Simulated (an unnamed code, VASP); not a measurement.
C in VASP and in the unnamed code

```
C
1.0
    -2.47100    0.00709    0.01725
    -0.01229    4.42292    0.01697
     1.29855   -2.24733   -8.28130
C
16
Direct
  0.45041 0.45610 0.90755
  0.95870 0.94977 0.90790
  0.70729 0.70538 0.40790
  0.21015 0.20334 0.40686
  0.29472 0.29538 0.59182
  0.79252 0.79742 0.59087
  0.54231 0.54426 0.09300
  0.04669 0.04882 0.09351
  0.92554 0.25736 0.84383
  0.41954 0.76037 0.84555
  0.17354 0.83643 0.34534
  0.66536 0.33835 0.34402
  0.82976 0.16087 0.65567
  0.33247 0.65705 0.65688
  0.07518 0.74190 0.15408
  0.57584 0.24722 0.15521
```

Change from the starting cell: cell sheared at random, sigma 0.01, atoms nudged by 0.01 Å.

Alike in both runs: task single point; functional r2SCAN; k mesh 8 × 8 × 8; occupations gaussian, width 0.05 eV; no spin polarisation.

|  | VASP | unnamed code |
| --- | --- | --- |
| version | VASP 6.6.1 | unnamed code |
| potentials or method | VASP PAW PBE potentials, release 64 (C) | scalar-relativistic, plane waves, PAW |
| plane-wave cutoff (eV) | 520 | 500 |
| valence electrons in the cell | 64 | 64 |

```csv
,VASP,unnamed code,unnamed code less VASP
gap on the k mesh at the Fermi level (eV),4.10,4.12,+0.022
least direct gap on the mesh (eV),4.80,4.85,+0.041
pressure (GPa),1.9,0.8,-1.11
"traceless stress, the component that is largest in VASP (GPa)",-19.85,-19.74,+0.114
rms of the force components (eV/Å),0.593,0.589,-0.0041
```

VASP's potentials were made for PBE, not for r2SCAN. Atom by atom the forces differ by 0.008 eV/Å (rms over components). The functional is the same, so the differences come from potentials, cutoffs and numerics.

Time and hardware:

- unnamed code: 148 s of wall time on 2 threads of an Intel Xeon at 2.5 GHz (Skylake/Cascade Lake), started by `dft run input.yaml --threads 2 --pin off --max-ram 5120MiB --backend cpu --events-out ev --progress --plain --runs-dir out`.

Each time is that of a single run on a host shared with other jobs, which can slow it. A time includes anything else that the run computed. The unnamed code was a development build. These times show the scale of the cost.
